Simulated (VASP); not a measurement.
Cu:

```
CELL_PARAMETERS angstrom
1.21930 -3.97759 0.00000
1.21930 3.97759 0.00000
0.00000 0.00000 2.47709
ATOMIC_POSITIONS crystal
Cu 0.19426 0.94323 0.28182
Cu 0.80574 0.05677 0.71818
```

| Item | Value |
| --- | --- |
| Program | VASP 6.6.1 |
| Task | relaxation of cell and atoms |
| Functional | r2SCAN |
| Potentials or basis | VASP PAW PBE potentials, release 64 (Cu) |
| Cutoff | 600 eV |
| k mesh | 14 × 14 × 14 |
| Occupations | gaussian, width 0.15 eV |
| Spin | no spin polarisation |

At the start: pressure 2.1 GPa; volume 12.01 Å³/atom.

Question: Where does the relaxation end?

Answer: Over 19 steps the energy falls by 209.2 meV/atom and the volume is 11.48 Å³/atom (-4.4 %); space group P-1 (No. 2, to 0.1 Å) before, Fm-3m (No. 225, to 0.1 Å).

The path:
```csv
step,energy change (eV),largest force (eV/Å),pressure (GPa),volume (Å³)
1,0.0000,0.8679,2.14,24.03
2,-0.1036,0.2519,-3.33,24.56
3,-0.1191,0.2822,-5.48,24.92
4,-0.2026,0.5713,-0.60,23.82
5,-0.2152,0.8368,2.91,23.27
6,-0.2975,0.7968,1.23,23.21
7,-0.3214,0.8186,1.27,23.07
8,-0.3818,0.4181,-2.34,23.43
9,-0.3820,0.4281,-2.50,23.45
10,-0.4070,0.3006,1.53,22.75
11,-0.4076,0.2523,3.23,22.55
12,-0.4149,0.1230,0.07,22.98
13,-0.4165,0.0448,0.82,22.85
14,-0.4181,0.0328,-0.62,23.05
15,-0.4181,0.0325,-0.39,23.03
16,-0.4184,0.0164,0.09,22.95
17,-0.4184,0.0146,0.22,22.94
18,-0.4184,0.0159,0.11,22.95
19,-0.4185,0.0071,-0.03,22.96
```

Final structure:
```cif
data_structure
_symmetry_space_group_name_H-M 'P 1'
_symmetry_Int_Tables_number 1
_cell_length_a 4.3807
_cell_length_b 3.5727
_cell_length_c 2.5346
_cell_angle_alpha 89.987
_cell_angle_beta 89.900
_cell_angle_gamma 144.627
_cell_volume 22.96
loop_
_atom_site_label
_atom_site_type_symbol
_atom_site_fract_x
_atom_site_fract_y
_atom_site_fract_z
_atom_site_occupancy
Cu1 Cu 0.24994 0.99990 0.24958 1
Cu2 Cu 0.75006 0.00010 0.75042 1
```

Caveat: the PAW data sets were made with another functional, which shifts forces and pressure a little.

Time and hardware: the r2SCAN cell relaxation behind this (2 atoms in its input) needed 97 min of wall time on 4 MPI ranks of AMD EPYC 9R45 (Zen 5). Command: `mpirun -np 4 vasp_std > vasp.out`. The host was shared, so the time is rough.
